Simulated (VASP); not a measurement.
# TaN (P6/mmm) in VASP: notebook

Runs on TaN. Level: PBEsol. Tasks: single point, relaxation of cell and atoms.

Program: VASP 6.6.1. These are calculated values, not measurements. Logs are shortened: lines on timing, memory, paths and dates and some standing lists are left out, and cuts for length are marked.

### Step 1. The cell of the first run

It takes space group P6/mmm (No. 191, hexagonal). The conventional cell has a = 5.183 Å, b = 5.183 Å, c = 2.899 Å, α = 90.00°, β = 90.00°, γ = 120.00°. Ta (site symmetry 6/mmm) has 6 N at 2.59 Å and 14 Ta at 2.90 to 3.33 Å within 3.4 Å. Ta (site symmetry -6m2) has 6 N at 2.08 Å and 5 Ta at 2.90 to 2.99 Å within 3.0 Å. N (site symmetry mmm) has 6 Ta at 2.08 to 2.59 Å and 6 N at 2.59 to 2.90 Å within 2.9 Å.

### Step 2. Single point, PBEsol

File INCAR:

```
SYSTEM = TaN
  PREC = Accurate
  ENCUT = 700
  EDIFF = 1E-6
  ISMEAR = 0
  SIGMA = 0.1
  LREAL = .False.
  LASPH = .True.
  NELM = 120
  ALGO = Normal
  ISIF = 2
  LWAVE = .False.
  LCHARG = .False.
  GGA = PS
  NBANDS = 36
  GGA_COMPAT = .False.
```

File KPOINTS:

```
Automatic mesh
0
Gamma
  12 12 12
  0 0 0
```

File POSCAR:

```
TaN
1.0
    5.1833193726      0.0000000000      0.0000000000
   -2.5916596863      4.4888862526      0.0000000000
    0.0000000000      0.0000000000      2.8993467665
Ta N
3 3
Direct
    0.0000000000      0.0000000000      0.0000000000
    0.3333333333      0.6666666667      0.5000000000
    0.6666666667      0.3333333333      0.5000000000
    0.5000000000      0.0000000000      0.0000000000
    0.5000000000      0.5000000000      0.0000000000
    0.0000000000      0.5000000000      0.0000000000
```

Potentials or basis: VASP PAW PBE potentials, release 64 (Ta_sv_GW, N).

Started as:

```console
> cat potpaw_PBE.64/Ta_sv_GW/POTCAR potpaw_PBE.64/N/POTCAR > POTCAR
> mpirun -np 1 vasp_std > vasp.out
```

OUTCAR:

```text
SYSTEM = TaN
   PREC = Accurate
   ENCUT = 700
   EDIFF = 1E-6
   ISMEAR = 0
   LREAL = .False.
   LASPH = .True.
   NELM = 120
   ISIF = 2
   GGA = PS

 ion  position               nearest neighbor table
   1  0.000  0.000  0.000-
   2  0.333  0.667  0.500-   6 2.08   6 2.08   4 2.08   4 2.08   5 2.08   5 2.08   3 2.99   3 2.99
                             3 2.99
   3  0.667  0.333  0.500-   6 2.08   6 2.08   4 2.08   4 2.08   5 2.08   5 2.08   2 2.99   2 2.99
                             2 2.99
   4  0.500  0.000  0.000-   2 2.08   3 2.08   2 2.08   3 2.08
   5  0.500  0.500  0.000-   2 2.08   3 2.08   2 2.08   3 2.08
   6  0.000  0.500  0.000-   2 2.08   3 2.08   2 2.08   3 2.08

  LATTYP: Found a hexagonal cell.
 ALAT       =     5.1833193726
 C/A-ratio  =     0.5593610114

  Lattice vectors:

 A1 = (   5.1833193726,   0.0000000000,   0.0000000000)
 A2 = (  -2.5916596863,   4.4888862526,   0.0000000000)
 A3 = (   0.0000000000,   0.0000000000,   2.8993467665)

Analysis of symmetry for initial positions (statically):
=====================================================================
 Subroutine PRICEL returns:
 Original cell was already a primitive cell.

 Routine SETGRP: Setting up the symmetry group for a
 hexagonal supercell.

 Subroutine GETGRP returns: Found 24 space group operations
 (whereof 24 operations were pure point group operations)
 out of a pool of 24 trial point group operations.

The static configuration has the point symmetry D_6h.

Analysis of symmetry for dynamics (positions and initial velocities):
=====================================================================
 Subroutine PRICEL returns:
 Original cell was already a primitive cell.

 Routine SETGRP: Setting up the symmetry group for a
 hexagonal supercell.

 Subroutine GETGRP returns: Found 24 space group operations
 (whereof 24 operations were pure point group operations)
 out of a pool of 24 trial point group operations.

The dynamic configuration has the point symmetry D_6h.

 Subroutine INISYM returns: Found 24 space group operations
 (whereof 24 operations are pure point group operations),
 and found     1 'primitive' translations

----------------------------------------------------------------------------------------

                                     Primitive cell

  volume of cell :      67.4601

  direct lattice vectors                    reciprocal lattice vectors
[... 99 lines left out ...]
   IBRION =     -1    ionic relax: 0-MD 1-quasi-New 2-CG
   NFREE  =      0    steps in history (QN), initial steepest desc. (CG)
   ISIF   =      2    stress and relaxation
   ISYM   =      2    0-nonsym 1-usesym 2-fastsym
   POTIM  = 0.5000    time-step for ionic-motion
   TEBEG  =    0.0;   TEEND  =   0.0 temperature during run
   PSTRESS=    0.0 pullay stress
   NELECT =      54.0000    total number of electrons
   NUPDOWN=      -1.0000    fix difference up-down
   EMIN   =  10.00;   EMAX   =-10.00  energy-range for DOS
   EFERMI =   0.00;   METHOD = LEGACY
   ISMEAR =     0;   SIGMA  =   0.10  broadening in eV -4-tet -1-fermi 0-gaus
   EFERMI_NEDOS =   21; number of points for ismear=-14 and -15
   IALGO  =     38    algorithm
   IMIX   =      4    mixing-type and parameters
     AMIX     =   0.40;   BMIX     =  1.00
     AMIX_MAG =   1.60;   BMIX_MAG =  1.00
  volume/ion in A,a.u.               =      11.24        75.87
  Fermi-wavevector in a.u.,A,eV,Ry     =   1.520048  2.872473 31.436867  2.310545
  Thomas-Fermi vector in A             =   2.628951
   LORBIT       =      0    0 simple, 1 ext, 2 COOP (PROOUT), +10 PAW based schemes
   GGA     = PS    functional components
   LHFCALC =     F    Hartree Fock is set to
   AEXX    =    0.0000 exact exchange contribution
   IVDW    =     0    specifies the selected vdW correction
   LEPSILON=     F    determine dielectric tensor
   LRPA    =     F    only Hartree local field effects (RPA)
 non-spin polarized calculation
 Gauss-broadening in eV      SIGMA  =   0.10
  energy-cutoff  :      700.00
  volume of cell :       67.46
 maximum number of plane-waves:      2868
 NGX is ok and might be reduce to    48

 number of electron      54.0000000 magnetization

 Free energy of the ion-electron system (eV)
  ---------------------------------------------------
  ext. energy  EPLUGINS =         0.00000000
  ---------------------------------------------------
  free energy    TOTEN  =       -76.34874207 eV

  energy without entropy =      -76.34545812  energy(sigma->0) =      -76.34710009

 E-fermi :  12.1609     XC(G=0): -13.5730

 val. band max:       12.1435547502   @ k =   0.1667   0.0000   0.2500
 cond. band min:      12.1802870716   @ k =   0.1667   0.0000   0.1667
 fundamental gap:      0.0367323215
 Fermi energy:        12.1609074426

 k-point     1 :       0.0000    0.0000    0.0000
  band No.  band energies     occupation
      1     -57.1002      2.00000
      2     -57.0511      2.00000
      3     -56.7953      2.00000
      4     -23.9721      2.00000
      5     -23.9721      2.00000
      6     -23.5830      2.00000
[... 925 lines left out ...]
     35      15.7809      0.00000
     36      15.8727      0.00000

 [... further k-points ...]

------------------------ aborting loop because EDIFF is reached ----------------------------------------

  FORCE on cell =-STRESS in cart. coord.  units (eV):
  Direction    XX          YY          ZZ          XY          YZ          ZX
  --------------------------------------------------------------------------------------
  -------------------------------------------------------------------------------------
  Total        1.2791751      1.2791751      1.3645150      0.0000000     -0.0000000      0.0000000
  in kB       30.3804247     30.3804247     32.4072482      0.0000000     -0.0000000      0.0000000
  external PRESSURE =      31.0560326 kB  Pullay stress =       0.0000000 kB

 VOLUME and BASIS-vectors are now :
 -----------------------------------------------------------------------------
  energy-cutoff  :      700.00
  volume of cell :       67.46
      direct lattice vectors                 reciprocal lattice vectors
     5.183319373  0.000000000  0.000000000     0.192926565  0.111386204  0.000000000
    -2.591659686  4.488886253  0.000000000     0.000000000  0.222772408  0.000000000
     0.000000000  0.000000000  2.899346766     0.000000000  0.000000000  0.344905277

 POSITION                                       TOTAL-FORCE (eV/Angst)
 -----------------------------------------------------------------------------------
      0.00000      0.00000      0.00000        -0.000000      0.000000      0.000000
     -0.00000      2.99259      1.44967         0.000000     -0.000000      0.000000
      2.59166      1.49630      1.44967        -0.000000     -0.000000     -0.000000
      2.59166      0.00000      0.00000        -0.000000      0.000000      0.000000
      1.29583      2.24444      0.00000        -0.000000      0.000000      0.000000
     -1.29583      2.24444      0.00000        -0.000000      0.000000      0.000000
 -----------------------------------------------------------------------------------
    total drift:                               -0.000000      0.000000     -0.000000

  FREE ENERGIE OF THE ION-ELECTRON SYSTEM (eV)
  ---------------------------------------------------
  free  energy   TOTEN  =       -76.3487420682 eV

  energy  without entropy=      -76.3454581151  energy(sigma->0) =      -76.34710009
```

Wall time 5.6 min (1 thread of Intel Xeon 6975P-C (Granite Rapids), shared host); peak memory 0.54 GiB.

What came out:

```
Free energy            : -76.3487 eV
Pressure               : 3.1 GPa
Band gap on the k mesh : zero (bands 27 and 28 overlap by 2.21 eV)
```

Caveat: the cell stands under pressure; the PAW data sets were made with another functional, which shifts forces and pressure a little; spin-orbit coupling is left out, which moves the levels of the heavy elements.

### Step 3. Single point, PBEsol

This run uses another cell than the first one, of 9.79 Å³/atom.

File INCAR:

```
PREC = Accurate
ENCUT = 700
EDIFF = 1E-6
ISMEAR = 0
SIGMA = 0.1
LREAL = F
LASPH = T
NELM = 120
ALGO = Normal
ISIF = 2
LWAVE = F
LCHARG = F
GGA = PS
NBANDS = 36
GGA_COMPAT = F
```

File KPOINTS:

```
regular mesh
0
Gamma
  12 12 12
```

Edit POSCAR of step 2 so:

```diff
@@ -2,5 +2,5 @@
 1.0
-    5.1833193726      0.0000000000      0.0000000000
-   -2.5916596863      4.4888862526      0.0000000000
-    0.0000000000      0.0000000000      2.8993467665
+    4.8807615234      0.0000000000      0.0000000000
+   -2.4403807617      4.2268634691      0.0000000000
+    0.0000000000      0.0000000000      2.8466700815
 Ta N
```

Potentials or basis: VASP PAW PBE potentials, release 64 (Ta_sv_GW, N).

Started as:

```console
> cat potpaw_PBE.64/Ta_sv_GW/POTCAR potpaw_PBE.64/N/POTCAR > POTCAR
> mpirun -np 1 vasp_std > vasp.out
```

It took 6.9 min on 1 thread of Intel Xeon 6975P-C (Granite Rapids), shared host; peak memory 0.45 GiB.

It converged, with:

```yaml
Free_energy: -74.7636 eV
Pressure: 60.8 GPa
Band_gap_on_the_k_mesh: zero (bands 27 and 28 overlap by 2.59 eV)
```

Stress tensor (GPa, compression positive):
```
60.59  0.00  0.00
 0.00 60.59  0.00
 0.00  0.00 61.20
```

Levels at points of the mesh, in eV from the Fermi level:
| k point | band 24 | band 25 | band 26 | band 27 | band 28 | band 29 | band 30 | band 31 |
| --- | --- | --- | --- | --- | --- | --- | --- | --- |
| (0.00, 0.00, 0.00) | -2.90 | -2.69 | -2.06 | -1.44 | -1.44 | 0.52 | 0.52 | 2.20 |
| (0.50, 0.00, 0.00) | -3.89 | -2.73 | -1.73 | -0.45 | 1.86 | 2.13 | 2.14 | 2.48 |
| (0.00, 0.00, 0.50) | -3.15 | -3.15 | -2.10 | 1.15 | 1.15 | 1.20 | 2.57 | 3.40 |
| (0.50, 0.00, 0.50) | -3.74 | -3.68 | -2.49 | -1.31 | 1.30 | 1.81 | 3.25 | 3.71 |

Caveat: the cell stands under pressure; the PAW data sets were made with another functional, which shifts forces and pressure a little; spin-orbit coupling is left out, which moves the levels of the heavy elements.

### Step 4. Relaxation of cell and atoms, PBEsol, target pressure -3 GPa, at which the enthalpy is minimised

This run uses another cell than the first one, of 11.68 Å³/atom.

File INCAR:

```
SYSTEM = TaN
  PREC = Accurate
  ENCUT = 600
  EDIFF = 1E-6
  ISMEAR = 0
  SIGMA = 0.1
  LREAL = .False.
  LASPH = .True.
  NELM = 100
  ALGO = Normal
  ISIF = 3
  LWAVE = .False.
  LCHARG = .False.
  GGA = PS
  IBRION = 2
  NSW = 70
  EDIFFG = -0.008
  PSTRESS = -30.0
```

File KPOINTS:

```
regular mesh
0
Gamma
  12 12 12
  0 0 0
```

Edit POSCAR of step 3 so:

```diff
@@ -2,5 +2,5 @@
 1.0
-    4.8807615234      0.0000000000      0.0000000000
-   -2.4403807617      4.2268634691      0.0000000000
-    0.0000000000      0.0000000000      2.8466700815
+    5.2544427181      0.0000000000      0.0000000000
+   -2.6272213591      4.5504808766      0.0000000000
+    0.0000000000      0.0000000000      2.9311184485
 Ta N
```

Potentials or basis: VASP PAW PBE potentials, release 64 (Ta_pv, N).

Started as:

```console
> cat potpaw_PBE.64/Ta_pv/POTCAR potpaw_PBE.64/N/POTCAR > POTCAR
> mpirun -np 1 vasp_std > vasp.out
```

It took 24 min on 1 thread of Intel Xeon 8259CL, shared host; peak memory 0.41 GiB.

The run converged. Its results:

```
Free energy                                                : -68.7109 eV
Relaxed volume                                             : 11.50 Å³/atom
Relaxed cell                                               : a = 5.232 Å, b = 5.232 Å, c = 2.911 Å, α = 90.00°, β = 90.00°, γ = 120.00°
Space group after relaxing (to 0.1 Å)                      : P6/mmm (No. 191)
Energy change on relaxing (the run minimises the enthalpy) : -6.4 meV/atom
Ionic steps                                                : 5
Pressure after relaxing                                    : -3.0 GPa
Band gap on the k mesh                                     : zero (bands 24 and 25 overlap by 2.15 eV)
```

Step by step:
| step | energy change (eV) | largest force (eV/Å) | pressure (GPa) | volume (Å³) |
| --- | --- | --- | --- | --- |
| 1 | 0.0000 | 0.0000 | -7.88 | 70.08 |
| 2 | 0.0222 | 0.0000 | 10.00 | 66.53 |
| 3 | -0.0377 | 0.0000 | -3.10 | 69.03 |
| 4 | -0.0381 | 0.0000 | -3.00 | 69.01 |
| 5 | -0.0384 | 0.0000 | -2.97 | 68.99 |

Final structure:
```
CELL_PARAMETERS angstrom
5.23189 0.00000 0.00000
-2.61594 4.53095 0.00000
0.00000 0.00000 2.91050
ATOMIC_POSITIONS crystal
Ta 0.00000 0.00000 0.00000
Ta 0.33333 0.66667 0.50000
Ta 0.66667 0.33333 0.50000
N 0.50000 0.00000 0.00000
N 0.50000 0.50000 0.00000
N 0.00000 0.50000 0.00000
```

Levels at points of the mesh, in eV from the Fermi level:
```csv
k point,band 22,band 23,band 24,band 25,band 26,band 27
"(0.00, 0.00, 0.00)",-2.51,-2.14,-1.30,-1.30,0.81,0.81
"(0.50, 0.00, 0.00)",-2.96,-1.74,-0.77,1.23,1.76,1.79
"(0.00, 0.00, 0.50)",-3.13,-1.93,0.81,0.81,1.51,1.61
"(0.50, 0.00, 0.50)",-3.09,-2.14,-1.25,0.98,1.28,3.02
```

Caveat: the cell is relaxed towards a set pressure, so the run minimises the enthalpy, not the energy; the PAW data sets were made with another functional, which shifts forces and pressure a little; spin-orbit coupling is left out, which moves the levels of the heavy elements.

### Step 5. The runs side by side

| task | potentials or basis | cell | cutoff (eV) | gap on the mesh (eV) | pressure (GPa) |
| --- | --- | --- | --- | --- | --- |
| single point | VASP PAW PBE potentials, release 64 (Ta_sv_GW, N) | a = 5.183, b = 5.183, c = 2.899 Å, angles 90.0, 90.0, 120.0°, 6 atoms | 700 | none | 3.1 |
| single point | VASP PAW PBE potentials, release 64 (Ta_sv_GW, N) | a = 4.881, b = 4.881, c = 2.847 Å, angles 90.0, 90.0, 120.0°, 6 atoms | 700 | none | 60.8 |
| relaxation of cell and atoms | VASP PAW PBE potentials, release 64 (Ta_pv, N) | relaxed to -3 GPa from a = 5.254, b = 5.254, c = 2.931 Å, angles 90.0, 90.0, 120.0°, 6 atoms | 600 | none | -3.0 |

Alike in all rows: level PBEsol; no spin polarisation; k mesh 12 × 12 × 12; smearing gaussian 0.1 eV.

Caveats: the PAW data sets were made with another functional, which shifts forces and pressure a little; spin-orbit coupling is left out, which moves the levels of the heavy elements; the cell stands under pressure (at least some runs); the cell is relaxed towards a set pressure, so the run minimises the enthalpy, not the energy (at least some runs).

Absolute energies hang on the potentials; compare differences alone.

The gap in the log of VASP goes by the Fermi energy; the results here count the filled bands.